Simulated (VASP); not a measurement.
Cs2SrSb2, 5 atoms in the cell. The structure is tetragonal, space group I4/mmm (No. 139). Conventional cell: a = 5.185 Å, b = 5.185 Å, c = 12.526 Å, α = 90.00°, β = 90.00°, γ = 90.00°. Cs (site symmetry -4m2) has 4 Sb at 3.03 Å and 4 Cs at 3.67 Å and 4 Sr at 4.07 Å within 4.1 Å. Sr (site symmetry 4/mmm) has 10 Sb at 3.99 to 4.70 Å and 8 Cs at 4.07 Å and 4 Sr at 5.18 Å within 5.2 Å. Within 4.0 Å of Sb (site symmetry 4mm) lie 4 Cs at 3.03 Å and 1 Sb at 3.13 Å and 4 Sr at 3.99 Å. 

| Property | Result |
| --- | --- |
| Program | VASP 6.6.1 |
| Task | single point |
| Functional | PBE |
| Potentials or basis | VASP PAW PBE potentials, release 64 (Cs_sv, Sr_sv, Sb) |
| Cutoff | 500 eV |
| k mesh | 4 × 4 × 4 |
| Occupations | fermi-dirac, width 0.1 eV |
| Spin | no spin polarisation |
| Dipole correction | no |
| Further INCAR settings | ALGO = Normal; EDIFF = 1e-06; NBANDS = 27 |

Potentials or basis: VASP PAW PBE potentials, release 64 (Cs_sv, Sr_sv, Sb).

Launch:

```bash
$ cat potpaw_PBE.64/Cs_sv/POTCAR potpaw_PBE.64/Sr_sv/POTCAR potpaw_PBE.64/Sb/POTCAR > POTCAR
$ mpirun -np 1 vasp_std > vasp.out
```

Hardware: 1 thread of Intel(R) Xeon(R) Processor (Emerald Rapids) (shared host).

**Question.** How long does it take, and how much memory?

**Answer.** It took 2 min on 1 thread of Intel(R) Xeon(R) Processor (Emerald Rapids) (shared host), peak memory 0.31 GiB. Counts: scf iterations 16, k points 13.
